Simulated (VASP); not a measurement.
# LaO2F2 (Cmmm) in VASP: a series of runs, part 2 of 2

VASP 6.6.1. The steps go on from the part before.

**3. Single point, PBE**

This run uses another cell than the first one, of 15.65 Å³/atom.

The input, INCAR:

```
ALGO = Normal
EDIFF = 1E-6
ENCUT = 520
GGA = PE
ISIF = 2
ISMEAR = 0
LASPH = True
LCHARG = True
LELF = True
LREAL = False
LVHAR = True
LWAVE = False
NBANDS = 26
NELM = 100
PREC = Accurate
SIGMA = 0.1
```

The input, KPOINTS:

```
k-points
0
Gamma
  6 6 6
```

The input, POSCAR:

```
LaO2F2
1.0
    1.7622660400     -6.5707421300      0.0000000000
    1.7622660400      6.5707421300      0.0000000000
    0.0000000000      0.0000000000      3.3793264300
La O F
1 2 2
Direct
    0.0000000000      0.0000000000      0.0000000000
    0.6373427400      0.3626572600      0.5000000000
    0.3626572600      0.6373427400      0.5000000000
    0.7966622600      0.2033377400      0.0000000000
    0.2033377400      0.7966622600      0.0000000000
```

Potentials or basis: VASP PAW PBE potentials, release 64 (La, O, F).

Command:

```sh
$ cat potpaw_PBE.64/La/POTCAR potpaw_PBE.64/O/POTCAR potpaw_PBE.64/F/POTCAR > POTCAR
$ mpirun -np 1 vasp_std > vasp.out
```

Run time: 2 min. Hardware: 1 thread of Intel Xeon 6975P-C (Granite Rapids), shared host; peak memory 0.34 GiB.

It converged, with:

| Item | Value |
| --- | --- |
| Free energy | -20.1022 eV |
| Pressure | -12.9 GPa |
| Largest force | 3.099 eV/Å |
| Band gap on the k mesh | zero (an odd number of electrons rules out a gap without spin polarisation) |

Forces on the atoms (eV/Å):
```
La   0.000  0.000  0.000
O    0.000  3.099  0.000
O    0.000 -3.099  0.000
F    0.000 -1.892  0.000
F    0.000  1.892  0.000
```

Stress tensor (GPa, compression positive):
```
 -2.66   0.00   0.00
  0.00 -34.90   0.00
  0.00   0.00  -1.18
```

Levels at points of the mesh, in eV from the Fermi level:
```
           k point  band 17  band 18  band 19  band 20  band 21  band 22
(0.00, 0.00, 0.00)     0.02     0.06     0.27     0.44     0.50     2.38
(0.50, 0.00, 0.00)    -0.41    -0.38    -0.19    -0.15     1.81     2.21
(0.50, 0.50, 0.00)    -0.03     0.09     0.23     0.45     0.50     2.38
(0.00, 0.00, 0.50)    -0.38    -0.35    -0.26    -0.07     2.14     2.25
(0.50, 0.00, 0.50)    -0.19    -0.09     0.14     0.28     2.42     2.49
(0.50, 0.50, 0.50)    -0.53    -0.40    -0.38    -0.30     2.25     2.36
```

Caveat: the stress differs along the axes, from -35 to -1 GPa; spin-orbit coupling is left out, which moves the levels of the heavy elements; an odd number of electrons without spin polarisation forces a metal; a magnetic or distorted state may lie lower.

**4. Relaxation of cell and atoms, PBE**

This run uses another cell than the first one, of 15.65 Å³/atom.

The input, INCAR:

```
  PREC = Accurate
  ENCUT = 600
  EDIFF = 1E-6
  ISMEAR = 0
  SIGMA = 0.1
  LREAL = False
  LASPH = True
  NELM = 80
  ALGO = Normal
  ISIF = 3
  LWAVE = False
  LCHARG = False
  GGA = PE
  IBRION = 2
  NSW = 90
  EDIFFG = -0.04
```

The input, KPOINTS:

```
regular mesh
0
Gamma
  6 6 6
```

POSCAR is that of step 3.

Command:

```sh
$ cat potpaw_PBE.64/La/POTCAR potpaw_PBE.64/O/POTCAR potpaw_PBE.64/F/POTCAR > POTCAR
$ mpirun -np 1 vasp_std > vasp.out
```

Run time: 52 min. Hardware: 1 thread of Intel Xeon 6975P-C (Granite Rapids), shared host; peak memory 0.4 GiB.

It converged, with:

| Item | Value |
| --- | --- |
| Free energy | -28.4825 eV |
| Relaxed volume | 20.42 Å³/atom |
| Relaxed cell | a = 7.080 Å, b = 7.080 Å, c = 3.846 Å, α = 90.00°, β = 90.00°, γ = 148.02° |
| Space group after relaxing (to 0.1 Å) | Cmmm (No. 65) |
| Pressure after relaxing | 0.0 GPa |
| Largest force after relaxing | 0.032 eV/Å |
| Band gap on the k mesh | zero (an odd number of electrons rules out a gap without spin polarisation) |

Forces in eV/Å, atoms in the order of the input:
```
La   0.000  0.000  0.000
O    0.000 -0.028  0.000
O    0.000  0.028  0.000
F    0.000  0.032  0.000
F    0.000 -0.032  0.000
```

Stress tensor (GPa, compression positive):
```
-0.01  0.00  0.00
 0.00 -0.02  0.00
 0.00  0.00  0.10
```

Final structure:
```
CELL_PARAMETERS angstrom
1.95006 -6.80623 0.00000
1.95006 6.80623 0.00000
0.00000 0.00000 3.84613
ATOMIC_POSITIONS crystal
La 0.00000 0.00000 0.00000
O 0.55178 0.44822 0.50000
O 0.44822 0.55178 0.50000
F 0.84655 0.15345 0.00000
F 0.15345 0.84655 0.00000
```

Levels at points of the mesh, in eV from the Fermi level:
```tsv
k point	band 16	band 17	band 18	band 19	band 20	band 21	band 22
(0.00, 0.00, 0.00)	-1.24	-0.42	0.02	0.05	2.40	4.70	4.77
(0.50, 0.00, 0.00)	-1.28	-0.76	-0.14	-0.04	4.50	4.77	4.92
(0.50, 0.50, 0.00)	-1.27	-0.75	0.04	0.04	2.40	4.70	4.77
(0.00, 0.00, 0.50)	-1.22	-0.66	-0.16	-0.02	4.51	4.93	5.00
(0.50, 0.00, 0.50)	-1.49	-0.52	-0.08	-0.08	4.68	4.70	5.02
(0.50, 0.50, 0.50)	-1.33	-0.90	-0.16	-0.08	4.51	4.93	5.00
```

Caveat: the volume moved by over 15 % at a fixed basis, so the end points are rough; spin-orbit coupling is left out, which moves the levels of the heavy elements; an odd number of electrons without spin polarisation forces a metal; a magnetic or distorted state may lie lower.

**5. Single point, PBE**

This run uses another cell than the first one, of 21.01 Å³/atom.

The input, INCAR:

```
  PREC = Accurate
  ENCUT = 520
  EDIFF = 1E-6
  ISMEAR = 0
  SIGMA = 0.1
  LREAL = False
  LASPH = True
  NELM = 100
  ALGO = Normal
  ISIF = 2
  LWAVE = False
  LCHARG = False
  GGA = PE
  NBANDS = 26
```

The input, KPOINTS:

```
Automatic mesh
0
Gamma
  10 10 10
```

The input, POSCAR:

```
LaO2F2
1.0
    1.9739519730     -6.7702257894      0.0000000000
    1.9739519730      6.7702257894      0.0000000000
    0.0000000000      0.0000000000      3.9303159037
La O F
1 2 2
Direct
    0.0000000000      0.0000000000      0.0000000000
    0.5514274795      0.4485725205      0.5000000000
    0.4485725205      0.5514274795      0.5000000000
    0.8460108070      0.1539891930      0.0000000000
    0.1539891930      0.8460108070      0.0000000000
```

Potentials or basis: VASP PAW PBE potentials, release 64 (La, O, F).

Command:

```sh
$ cat potpaw_PBE.64/La/POTCAR potpaw_PBE.64/O/POTCAR potpaw_PBE.64/F/POTCAR > POTCAR
$ mpirun -np 1 vasp_std > vasp.out
```

OUTCAR:

```text
PREC = Accurate
   ENCUT = 520
   EDIFF = 1E-6
   ISMEAR = 0
   LREAL = False
   LASPH = True
   NELM = 100
   ISIF = 2
   GGA = PE

 ion  position               nearest neighbor table
   1  0.000  0.000  0.000-   4 2.09   5 2.09
   2  0.551  0.449  0.500-   3 1.39
   3  0.449  0.551  0.500-   2 1.39
   4  0.846  0.154  0.000-   1 2.09
   5  0.154  0.846  0.000-   1 2.09

  LATTYP: Found a base centered orthorhombic cell.
 ALAT       =     3.9479039460
 B/A-ratio  =     3.4297824273
[... 891 lines left out ...]

 [... further k-points ...]
[... 5 lines left out ...]
  --------------------------------------------------------------------------------------
  -------------------------------------------------------------------------------------
  Total       -0.1305394      0.4597547     -0.1313581      0.0000000      0.0000000      0.0000000
  in kB       -1.9909259      7.0119627     -2.0034116      0.0000000      0.0000000      0.0000000
  external PRESSURE =       1.0058751 kB  Pullay stress =       0.0000000 kB

 VOLUME and BASIS-vectors are now :
 -----------------------------------------------------------------------------
  energy-cutoff  :      520.00
  volume of cell :      105.05
      direct lattice vectors                 reciprocal lattice vectors
     1.973951973 -6.770225789  0.000000000     0.253298969 -0.073852781  0.000000000
     1.973951973  6.770225789  0.000000000     0.253298969  0.073852781  0.000000000
     0.000000000  0.000000000  3.930315904     0.000000000  0.000000000  0.254432474

 POSITION                                       TOTAL-FORCE (eV/Angst)
 -----------------------------------------------------------------------------------
      0.00000      0.00000      0.00000         0.000000     -0.000000      0.000000
      1.97395     -0.69635      1.96516         0.000000     -0.366211      0.000000
      1.97395      0.69635      1.96516         0.000000      0.366211     -0.000000
      1.97395     -4.68514      0.00000         0.000000      0.018809      0.000000
      1.97395      4.68514      0.00000         0.000000     -0.018809     -0.000000
 -----------------------------------------------------------------------------------
    total drift:                                0.000000     -0.000000      0.000000

  FREE ENERGIE OF THE ION-ELECTRON SYSTEM (eV)
  ---------------------------------------------------
  free  energy   TOTEN  =       -28.5230180336 eV

  energy  without entropy=      -28.4450620961  energy(sigma->0) =      -28.48404006
```

stdout:

```text
POSCAR found type information on POSCAR LaO F
 POSCAR found :  3 types and       5 ions
 scaLAPACK will be used
 LDA part: xc-table for (Slater+PW92), standard interpolation
 POSCAR, INCAR and KPOINTS ok, starting setup
 FFT: planning ... GRIDC
 FFT: planning ... GRID_SOFT
 FFT: planning ... GRID
 WAVECAR not read
 entering main loop
```

It took 11 min on 1 thread of Intel Xeon 6975P-C (Granite Rapids), shared host; peak memory 0.68 GiB.

What came out:

- Free energy: -28.5230 eV
- Pressure: 0.1 GPa
- Largest force: 0.366 eV/Å
- Band gap on the k mesh: zero (an odd number of electrons rules out a gap without spin polarisation)

Forces in eV/Å, atoms in the order of the input:
```
La   0.000  0.000  0.000
O    0.000 -0.366  0.000
O    0.000  0.366  0.000
F    0.000  0.019  0.000
F    0.000 -0.019  0.000
```

Caveat: spin-orbit coupling is left out, which moves the levels of the heavy elements; an odd number of electrons without spin polarisation forces a metal; a magnetic or distorted state may lie lower.

**6. The runs side by side**

| task | cell | k mesh | cutoff (eV) | gap on the mesh (eV) | pressure (GPa) | largest force (eV/Å) |
| --- | --- | --- | --- | --- | --- | --- |
| single point | a = 6.901, b = 6.901, c = 3.895 Å, angles 90.0, 90.0, 146.8°, 5 atoms, atomic positions A | 6 × 6 × 6 | 520 | none | 0.2 | 0.38 |
| single point | a = 6.803, b = 6.803, c = 3.379 Å, angles 90.0, 90.0, 150.0°, 5 atoms, atomic positions B | 6 × 6 × 6 | 520 | none | -12.9 | 3.10 |
| relaxation of cell and atoms | relaxed from a = 6.803, b = 6.803, c = 3.379 Å, angles 90.0, 90.0, 150.0°, 5 atoms, atomic positions B | 6 × 6 × 6 | 600 | none | 0.0 | 0.03 |
| single point | a = 7.052, b = 7.052, c = 3.930 Å, angles 90.0, 90.0, 147.5°, 5 atoms, atomic positions C | 10 × 10 × 10 | 520 | none | 0.1 | 0.37 |

Alike in all rows: level PBE; potentials or basis VASP PAW PBE potentials, release 64 (La, O, F); no spin polarisation; smearing gaussian 0.1 eV.

Caveats: spin-orbit coupling is left out, which moves the levels of the heavy elements; an odd number of electrons without spin polarisation forces a metal; a magnetic or distorted state may lie lower; the stress differs along the axes, from -35 to -1 GPa (at least some runs); the volume moved by over 15 % at a fixed basis, so the end points are rough (at least some runs).

Total energies depend on the potentials used, so only differences within one code and one set of settings carry meaning.
